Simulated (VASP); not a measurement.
ZrO2: single point with PBE+D3(BJ)

System: ZrO2, a slab with vacuum.

```xyz
3
Lattice="3.3970 0.0000 0.0000 -1.6985 2.9419 0.0000 0.0000 0.0000 32.0000" Properties=species:S:1:pos:R:3 pbc="T T T"
Zr    0.0000    0.0000   16.0000
O     0.0000    1.9613   16.9425
O     1.6985    0.9806   15.0575
```

- Program: VASP 6.6.1
- Task: single point
- Functional: PBE
- Dispersion: D3(BJ)
- Potentials or basis: VASP PAW PBE potentials, release 64 (Zr_sv, O)
- Cutoff: 520 eV
- k mesh: 9 × 9 × 1
- Occupations: gaussian, width 0.02 eV
- Spin: no spin polarisation
- Dipole correction: yes
- Further INCAR settings: ALGO = Normal; EDIFF = 1e-06; NBANDS = 19; NELMDL = -8

```yaml
Largest_force: 0.461 eV/Å
Band_gap_on_the_k_mesh: 3.95 eV (least direct gap 4.33 eV)
Dispersion_energy_per_atom: -0.111 eV
```

Forces on the atoms (eV/Å):
```
Zr   0.000  0.000  0.000
O    0.000  0.000 -0.461
O    0.000  0.000  0.461
```

Levels at points of the mesh, in eV from the valence-band top:
| k point | band 10 | band 11 | band 12 | band 13 | band 14 | band 15 |
| --- | --- | --- | --- | --- | --- | --- |
| (0.00, 0.00, 0.00) | -0.55 | -0.25 | -0.25 | 4.08 | 4.08 | 5.13 |

It took 3.6 min on 1 thread of Intel Xeon 8481C (shared host), peak memory 0.47 GiB.
